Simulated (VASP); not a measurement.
# Mg (P6_3/mmc) in VASP: single point with PBE+D3(BJ)

Aim: the single point of Mg with PBE+D3(BJ).

Everything below comes from runs of VASP 6.6.1. Logs are shortened: lines on timing, memory, paths and dates and some standing lists are left out, and cuts for length are marked.

## 1. The cell of the first run

The structure is hexagonal, space group P6_3/mmc (No. 194). The conventional cell has a = 3.180 Å, b = 3.180 Å, c = 5.160 Å, α = 90.00°, β = 90.00°, γ = 120.00°. Within 4.2 Å of Mg (site symmetry -6m2) lie 12 Mg at 3.17 to 3.18 Å.

## 2. Single point, PBE+D3(BJ)

Contents of INCAR:

```
ALGO = Normal ; EDIFF = 1E-6
ENCUT = 600 ; GGA = PE
GGA_COMPAT = False ; ISIF = 2
ISMEAR = 0 ; IVDW = 12
LASPH = True ; LCHARG = False
LREAL = False ; LWAVE = False
NBANDS = 9 ; NELM = 120
PREC = Accurate ; SIGMA = 0.1
```

Contents of KPOINTS:

```
k-points
0
Gamma
  6 6 4
```

Contents of POSCAR:

```
Mg
1.0
    3.1800000000      0.0000000000      0.0000000000
   -1.5900000000      2.7539608000      0.0000000000
    0.0000000000      0.0000000000      5.1600000000
Mg
2
Direct
    0.3333333000      0.6666667000      0.2500000000
    0.6666667000      0.3333333000      0.7500000000
```

Potentials or basis: VASP PAW PBE potentials, release 64 (Mg).

Command:

```console
> cat potpaw_PBE.64/Mg/POTCAR > POTCAR
> mpirun -np 1 vasp_std > vasp.out
```

OUTCAR:

```text
EDIFF = 1E-6
   ENCUT = 600
   GGA = PE
   ISIF = 2
   ISMEAR = 0
   IVDW = 12
   LASPH = True
   LREAL = False
   NELM = 120
   PREC = Accurate
 IVDW          = 12

 ion  position               nearest neighbor table
   1  0.333  0.667  0.250-   2 3.17   2 3.17   2 3.17   2 3.17   2 3.17   2 3.17
   2  0.667  0.333  0.750-   1 3.17   1 3.17   1 3.17   1 3.17   1 3.17   1 3.17

  LATTYP: Found a hexagonal cell.
 ALAT       =     3.1800000000
 C/A-ratio  =     1.6226415094

  Lattice vectors:

 A1 = (   3.1800000000,   0.0000000000,   0.0000000000)
 A2 = (  -1.5900000000,   2.7539608000,   0.0000000000)
 A3 = (   0.0000000000,   0.0000000000,   5.1600000000)

Analysis of symmetry for initial positions (statically):
=====================================================================
 Subroutine PRICEL returns:
 Original cell was already a primitive cell.

 Routine SETGRP: Setting up the symmetry group for a
 hexagonal supercell.

 Subroutine GETGRP returns: Found 24 space group operations
 (whereof 12 operations were pure point group operations)
 out of a pool of 24 trial point group operations.

The static configuration has the point symmetry D_3d.
 The point group associated with its full space group is D_6h.

Analysis of symmetry for dynamics (positions and initial velocities):
=====================================================================
 Subroutine PRICEL returns:
 Original cell was already a primitive cell.

 Routine SETGRP: Setting up the symmetry group for a
 hexagonal supercell.

 Subroutine GETGRP returns: Found 24 space group operations
 (whereof 12 operations were pure point group operations)
 out of a pool of 24 trial point group operations.

The dynamic configuration has the point symmetry D_3d.
 The point group associated with its full space group is D_6h.

 Subroutine INISYM returns: Found 24 space group operations
 (whereof 12 operations are pure point group operations),
 and found     1 'primitive' translations

----------------------------------------------------------------------------------------

                                     Primitive cell

  volume of cell :      45.1892

  direct lattice vectors                    reciprocal lattice vectors
     3.180000000  0.000000000  0.000000000     0.314465409  0.181556687  0.000000000
    -1.590000000  2.753960800  0.000000000     0.000000000  0.363113375  0.000000000
     0.000000000  0.000000000  5.160000000     0.000000000  0.000000000  0.193798450

  length of vectors
     3.180000000  3.180000014  5.160000000     0.363113376  0.363113375  0.193798450

  position of ions in fractional coordinates (direct lattice)
     0.333333300  0.666666700  0.250000000
     0.666666700  0.333333300  0.750000000

  ion indices of the primitive-cell ions
   primitive index   ion index
                 1           1
                 2           2

----------------------------------------------------------------------------------------

 KPOINTS: k-points

Automatic generation of k-mesh.
 Grid dimensions read from file:
 generate k-points for:    6    6    4

 Generating k-lattice:

  Cartesian coordinates                     Fractional coordinates (reciprocal lattice)
     0.052410901  0.030259448  0.000000000     0.166666667  0.000000000  0.000000000
     0.000000000  0.060518896  0.000000000     0.000000000  0.166666667  0.000000000
     0.000000000  0.000000000  0.048449612     0.000000000  0.000000000  0.250000000

  Length of vectors
     0.060518896  0.060518896  0.048449612

  Shift w.r.t. Gamma in fractional coordinates (k-lattice)
     0.000000000  0.000000000  0.000000000

 Subroutine IBZKPT returns following result:
 ===========================================

 Found     21 irreducible k-points:

 Following reciprocal coordinates:
            Coordinates               Weight
  0.000000  0.000000  0.000000      1.000000
  0.166667 -0.000000  0.000000      6.000000
  0.333333 -0.000000  0.000000      6.000000
  0.500000  0.000000  0.000000      3.000000
  0.166667  0.166667  0.000000      6.000000
  0.333333  0.166667  0.000000     12.000000
[... 13 lines left out ...]
  0.333333  0.166667  0.500000     12.000000
  0.333333  0.333333  0.500000      2.000000
   k-points           NKPTS =     21   k-points in BZ     NKDIM =     21   number of bands    NBANDS=      9
   number of dos      NEDOS =    301   number of ions     NIONS =      2
   total plane-waves  NPLWV =  32928
   dimension x,y,z NGX =    28 NGY =   28 NGZ =   42
   dimension x,y,z NGXF=    56 NGYF=   56 NGZF=   84
   ions per type =               2
   NGX,Y,Z   is equivalent  to a cutoff of  14.64, 14.64, 13.53 a.u.
   NGXF,Y,Z  is equivalent  to a cutoff of  29.28, 29.28, 27.06 a.u.
 SYSTEM =  unknown system
   PREC   = accura    normal or accurate (medium, high low for compatibility)
   ISTART =      0    job   : 0-new  1-cont  2-samecut
   ICHARG =      2    charge: 1-file 2-atom 10-const
   ISPIN  =      1    spin polarized calculation?
   LNONCOLLINEAR =      F non collinear calculations
   LSORBIT =      F    spin-orbit coupling
   LASPH  =      T    aspherical Exc in radial PAW
   ENCUT  =  600.0 eV  44.10 Ry    6.64 a.u.   6.35  6.35 10.31*2*pi/ulx,y,z
   NELM   =    120;   NELMIN=  2; NELMDL= -5     # of ELM steps
   EDIFF  = 0.1E-05   stopping-criterion for ELM
   LREAL  =      F    real-space projection
   EDIFFG = 0.1E-04   stopping-criterion for IOM
   NSW    =      0    number of steps for IOM
   IBRION =     -1    ionic relax: 0-MD 1-quasi-New 2-CG
   NFREE  =      0    steps in history (QN), initial steepest desc. (CG)
   ISIF   =      2    stress and relaxation
   ISYM   =      2    0-nonsym 1-usesym 2-fastsym
   POTIM  = 0.5000    time-step for ionic-motion
   TEBEG  =    0.0;   TEEND  =   0.0 temperature during run
   PSTRESS=    0.0 pullay stress
   NELECT =       4.0000    total number of electrons
   NUPDOWN=      -1.0000    fix difference up-down
   EMIN   =  10.00;   EMAX   =-10.00  energy-range for DOS
   EFERMI =   0.00;   METHOD = LEGACY
   ISMEAR =     0;   SIGMA  =   0.10  broadening in eV -4-tet -1-fermi 0-gaus
   EFERMI_NEDOS =   21; number of points for ismear=-14 and -15
   IALGO  =     38    algorithm
   IMIX   =      4    mixing-type and parameters
     AMIX     =   0.40;   BMIX     =  1.00
     AMIX_MAG =   1.60;   BMIX_MAG =  1.00
  volume/ion in A,a.u.               =      22.59       152.48
  Fermi-wavevector in a.u.,A,eV,Ry     =   0.729597  1.378739  7.242550  0.532312
  Thomas-Fermi vector in A             =   1.821359
   LORBIT       =      0    0 simple, 1 ext, 2 COOP (PROOUT), +10 PAW based schemes
   GGA     = PE    functional components
   LHFCALC =     F    Hartree Fock is set to
   AEXX    =    0.0000 exact exchange contribution
   IVDW    =    12    specifies the selected vdW correction
   LEPSILON=     F    determine dielectric tensor
   LRPA    =     F    only Hartree local field effects (RPA)
 non-spin polarized calculation
 Gauss-broadening in eV      SIGMA  =   0.10
  energy-cutoff  :      600.00
  volume of cell :       45.19
 maximum number of plane-waves:      1530
 NGX is ok and might be reduce to    28

 number of electron       4.0000000 magnetization

 Free energy of the ion-electron system (eV)
  ---------------------------------------------------
  ext. energy  EPLUGINS =         0.00000000
  ---------------------------------------------------
  free energy    TOTEN  =        -2.94946018 eV

  energy without entropy =       -2.94242247  energy(sigma->0) =       -2.94594133

 E-fermi :   2.5655     XC(G=0):  -8.5406

 val. band max:        2.5239223666   @ k =   0.1667   0.1667   0.0000
 cond. band min:       2.5825223785   @ k =   0.3333   0.1667   0.0000
 fundamental gap:      0.0586000118
 Fermi energy:         2.5654891295

 k-point     1 :       0.0000    0.0000    0.0000
  band No.  band energies     occupation
      1      -4.2836      2.00000
      2       1.0098      2.00000
      3       1.4813      2.00000
      4      13.7424      0.00000
      5      13.7424      0.00000
      6      13.8878      0.00000
      7      13.8878      0.00000
      8      14.6426      0.00000
      9      16.2826      0.00000

 k-point     2 :       0.1667   -0.0000    0.0000
  band No.  band energies     occupation
      1      -3.7323      2.00000
      2       1.5140      2.00000
      3       2.0120      2.00000
      4       8.9139      0.00000
      5      11.5115      0.00000
      6      12.1144      0.00000
      7      13.6723      0.00000
      8      14.6361      0.00000
      9      16.1219      0.00000

 k-point     3 :       0.3333   -0.0000    0.0000
  band No.  band energies     occupation
      1      -2.0979      2.00000
      2       3.0294      0.00000
      3       3.3051      0.00000
      4       4.6466      0.00000
      5       9.1420      0.00000
      6       9.3114      0.00000
      7      10.1307      0.00000
      8      11.9265      0.00000
      9      14.5536      0.00000

 k-point     4 :       0.5000    0.0000    0.0000
  band No.  band energies     occupation
      1       0.5454      2.00000
      2       0.5693      2.00000
      3       5.4025      0.00000
      4       5.7452      0.00000
      5       6.0462      0.00000
      6       6.4529      0.00000
      7       9.6720      0.00000
      8      11.1105      0.00000
      9      14.0252      0.00000

 k-point     5 :       0.1667    0.1667    0.0000
  band No.  band energies     occupation
      1      -2.6395      2.00000
      2       2.5239      1.44336
      3       3.0121      0.00000
      4       6.7011      0.00000
      5       7.1589      0.00000
      6      11.3693      0.00000
      7      12.0573      0.00000
      8      12.1003      0.00000
      9      12.9604      0.00000

 k-point     6 :       0.3333    0.1667    0.0000
  band No.  band energies     occupation
      1      -0.4928      2.00000
      2       2.5825      0.80964
      3       4.5452      0.00000
      4       4.9600      0.00000
      5       6.1468      0.00000
      6       7.6115      0.00000
      7       8.8261      0.00000
      8      10.7226      0.00000
      9      11.7820      0.00000
[... 133 lines left out ...]
 k-point    18 :       0.5000    0.0000    0.5000
  band No.  band energies     occupation
      1       1.5978      2.00000
      2       1.5978      2.00000
      3       2.2767      1.99996
      4       2.2767      1.99996
      5      10.8026      0.00000
      6      10.8026      0.00000
      7      10.8529      0.00000
      8      10.8529      0.00000
      9      12.4723      0.00000

 k-point    19 :       0.1667    0.1667    0.5000
  band No.  band energies     occupation
      1      -1.2571      2.00000
      2      -1.2571      2.00000
      3       7.6905      0.00000
      4       7.6905      0.00000
      5       8.1463      0.00000
      6       8.1463      0.00000
      7      10.0929      0.00000
      8      10.0929      0.00000
      9      17.0012      0.00000

 k-point    20 :       0.3333    0.1667    0.5000
  band No.  band energies     occupation
      1       0.8443      2.00000
      2       0.8443      2.00000
      3       4.0204      0.00000
      4       4.0204      0.00000
      5       7.1719      0.00000
      6       7.1719      0.00000
      7      11.6540      0.00000
      8      11.6540      0.00000
      9      14.4069      0.00000

 k-point    21 :       0.3333    0.3333    0.5000
  band No.  band energies     occupation
      1       2.9114      0.00000
      2       2.9114      0.00000
      3       3.3829      0.00000
      4       3.3829      0.00000
      5       4.3077      0.00000
      6       4.3077      0.00000
      7      13.7654      0.00000
      8      13.7655      0.00000
      9      13.9300      0.00000

------------------------ aborting loop because EDIFF is reached ----------------------------------------

 Edisp (eV)   -0.57601

 E8    (eV) :    -0.2525

  FORCE on cell =-STRESS in cart. coord.  units (eV):
  Direction    XX          YY          ZZ          XY          YZ          ZX
  --------------------------------------------------------------------------------------
  -------------------------------------------------------------------------------------
  Total      -0.45621    -0.45621    -0.38735     0.00000    -0.00000     0.00000
  in kB     -16.17487   -16.17487   -13.73334     0.00000    -0.00000     0.00000
  external pressure =      -15.36 kB  Pullay stress =        0.00 kB

 VOLUME and BASIS-vectors are now :
 -----------------------------------------------------------------------------
  energy-cutoff  :      600.00
  volume of cell :       45.19
      direct lattice vectors                 reciprocal lattice vectors
     3.180000000  0.000000000  0.000000000     0.314465409  0.181556687  0.000000000
    -1.590000000  2.753960800  0.000000000     0.000000000  0.363113375  0.000000000
     0.000000000  0.000000000  5.160000000     0.000000000  0.000000000  0.193798450

 POSITION                                       TOTAL-FORCE (eV/Angst)
 -----------------------------------------------------------------------------------
     -0.00000      1.83597      1.29000        -0.000000      0.000000      0.000000
      1.59000      0.91799      3.87000         0.000000      0.000000      0.000000
 -----------------------------------------------------------------------------------
    total drift:                                0.000001     -0.000000      0.000000

  FREE ENERGIE OF THE ION-ELECTRON SYSTEM (eV)
  ---------------------------------------------------
  free  energy   TOTEN  =        -3.5254742969 eV

  energy  without entropy=       -3.5184365912  energy(sigma->0) =       -3.52195544
```

Wall time 12 s (1 thread of Intel Xeon 8481C, shared host); peak memory 0.18 GiB.

Results:

```yaml
Free_energy: -3.5255 eV
Pressure: -1.5 GPa
Band_gap_on_the_k_mesh: zero (bands 2 and 3 overlap by 1.55 eV)
Dispersion_energy_per_atom: -0.288 eV
```

Caveat: the k points lie up to 0.38 Å⁻¹ apart, too coarse for converged energies and pressures of a metal.

The gap in the log of VASP goes by the Fermi energy; the results here count the filled bands.